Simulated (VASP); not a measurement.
Here is a VASP 6.6.1 calculation.

Contents of INCAR:

```
SYSTEM = H2O
PREC     = Accurate       ! precision mode
ENCUT    = 520            ! plane-wave cutoff, eV
EDIFF    = 1E-6           ! SCF threshold, eV
ISMEAR   = 0              ! smearing method
SIGMA    = 0.05           ! smearing width, eV
LREAL    = .False.        ! projectors in reciprocal space
LASPH    = .True.         ! aspherical terms in the spheres
NELM     = 60             ! most SCF steps
ALGO     = Normal         ! electronic algorithm
ISIF     = 2              ! what is computed and relaxed
LWAVE    = .False.        ! write WAVECAR
LCHARG   = .False.        ! write CHGCAR
LDIPOL   = .True.       
IDIPOL   = 3            
DIPOL    = 0.5 0.5 0.653
GGA      = PE             ! functional
IVDW     = 12             ! dispersion correction
NBANDS   = 11             ! bands
```

KPOINTS

```
regular mesh
0
Gamma
  3 3 1
  0 0 0
```

File POSCAR:

```
H2O
1.0
    5.1260959507      0.0000000000      0.0000000000
    0.0000000000      5.2021810308      0.0000000000
    0.0000000000      0.0000000000     28.3534087199
O H
1 2
Direct
   -0.0459721824      1.2433259048      0.6504365706
   -0.1303493494      1.7363112974      0.6506069947
    0.0876595504      1.3714688552      0.6585769269
```

Potentials or basis: VASP PAW PBE potentials, release 64 (O, H).

The run is started by

```bash
$ cat potpaw_PBE.64/O/POTCAR potpaw_PBE.64/H/POTCAR > POTCAR
$ mpirun -np 1 vasp_std > vasp.out
```

**Question.** What does it give for the largest force?

**Answer.** 1.252 eV/Å.

**Question.** Predict the gap between the frontier levels.

**Answer.** 0.05 eV, indirect (least direct gap 0.07 eV).

**Question.** Predict the dispersion energy per atom.

**Answer.** -0.008 eV.

Forces on the atoms (eV/Å):
```
O   -0.565  1.090 -0.246
H    0.127 -0.684  0.071
H    0.439 -0.406  0.175
```

Run time: the PBE+D3(BJ) single point behind this (3 atoms in its input) took 90 s of wall time on one MPI rank of AMD EPYC 7R13 (Zen 3). The host was shared with other jobs, which can slow a run.
